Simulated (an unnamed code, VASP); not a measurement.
One calculation of ReS, two programs

```
Re S
1.0
     0.00000    2.48420    2.48420
     2.48420    0.00000    2.48420
     2.48420    2.48420    0.00000
Re S
1 1
Cartesian
  0.0000 0.0000 0.0000
  2.4842 2.4842 2.4842
```

Alike in both runs: functional r2SCAN; k mesh 14 × 14 × 14; occupations gaussian, width 0.1 eV; collinear spin.

The unnamed code relaxed the structure, and its values are those at the end. VASP's run is a single point on that final structure, the one shown.

```csv
,VASP,unnamed code
version,VASP 6.6.1,unnamed code
potentials or method,"VASP PAW PBE potentials, release 64 (Re, S)","scalar-relativistic, plane waves, PAW"
plane-wave cutoff (eV),520,500
valence electrons in the cell,13,21
```

|  | VASP | unnamed code | unnamed code less VASP |
| --- | --- | --- | --- |
| gap on the k mesh at the Fermi level (eV) | none | none | - |
| pressure (GPa) | 1.1 | 0.0 | -1.09 |
| net moment per atom (μB) | 0.99 | 0.99 | +0.002 |
| size of the moment on the site where the two differ most (μB) | 1.95 | 1.47 | -0.483 |

VASP's potentials were made for PBE, not for r2SCAN. Site moments also hang on the region over which each program counts them. A gap of «none» marks a metal or a gap that the smearing closes. VASP's potentials hold 13 valence electrons a cell and the unnamed code's 21, so a difference there can come from the potentials and not from the codes.

Spin-orbit coupling is off throughout.

How long it took:

- unnamed code: 42 s of wall time on 1 thread of a virtual AMD Turin (Zen 5), started by `dft run input.yaml --threads 1 --pin off --max-ram 2560MiB --backend cpu --events-out ev --progress --plain --runs-dir out`.

Each time is that of a single run on a shared host, so it is rough. The unnamed code's time covers its whole relaxation, of 4 steps. The unnamed code was a development build.
